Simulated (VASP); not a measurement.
Nb:

```
Nb
1.0
     0.00000    2.11500    2.11500
     2.11500    0.00000    2.11500
     2.11500    2.11500    0.00000
Nb
1
Direct
  0.00000 0.00000 0.00000
```

This isn't the form of Nb at room conditions, which is bcc.

Base run:

* Program: VASP 6.6.1
* Functional: LDA
* Potentials or basis: VASP PAW LDA potentials, release 64 (Nb_sv)
* Cutoff: 500 eV
* k mesh: 13 × 13 × 13
* Occupations: fermi-dirac, width 0.05 eV
* Spin: collinear spin
* Starting moments: [1.0] μB

Its results: pressure -10.6 GPa.

Q: After a change of settings the same cell gave: pressure -8.8 GPa; site moments Nb +0.66 μB. Which change was it?
A. fixed moment from none to 1 μB
B. moments at the start from [1.0] to [0.75]; fixed moment from none to 0.75 μB
C. moments at the start from [1.0] to [0.35]; fixed moment from none to 0.35 μB
D. moments at the start from [1.0] to [0.5]; fixed moment from none to 0.5 μB

A: A.

Caveats: the cell stands under tension; the total moment is fixed, so each spin has its own Fermi level and the state may be an excited one (at least some runs).

Timing: 5 timed runs behind this (LDA single point) needed 23 to 31 s of wall time each (median 27 s), on one MPI rank of Intel Xeon (Emerald Rapids) or Intel Xeon 8481C. Launch command: `mpirun -np 1 vasp_std > vasp.out`. The hosts were shared, so the times are rough.
